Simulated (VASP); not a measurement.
Input of a VASP 6.6.1 run:

Contents of INCAR:

```
PREC = Accurate
ENCUT = 600
EDIFF = 1E-6
ISMEAR = 0
SIGMA = 0.02
LREAL = False
LASPH = True
NELM = 120
ALGO = Normal
ISIF = 2
LWAVE = False
LCHARG = False
GGA = RP
NBANDS = 15
GGA_COMPAT = False
```

File KPOINTS:

```
regular mesh
0
Gamma
  9 9 9
```

Contents of POSCAR:

```
YN
1.0
    0.0000000000      2.6479930000      2.6479930000
    2.6479930000      0.0000000000      2.6479930000
    2.6479930000      2.6479930000      0.0000000000
Y N
1 1
Direct
    0.0000000000      0.0000000000      0.0000000000
    0.7500000000      0.7500000000      0.7500000000
```

Potentials or basis: VASP PAW PBE potentials, release 64 (Y_sv, N).

The run is started by

```sh
$ cat potpaw_PBE.64/Y_sv/POTCAR potpaw_PBE.64/N/POTCAR > POTCAR
$ mpirun -np 1 vasp_std > vasp.out
```

**Question.** What does it give for the band gap on the k mesh?

**Answer.** 2.19 eV, indirect (least direct gap 2.40 eV).

**Question.** What does it give for the pressure?

**Answer.** 1.1 GPa.

Caveat: the PAW data sets were made with another functional, which shifts forces and pressure a little. A k mesh can miss the band edges.

The RPBE single point behind this (2 atoms in its input) took 17 s of wall time on one MPI rank of Intel Xeon Platinum 8559C (Emerald Rapids). The host was shared with other jobs.
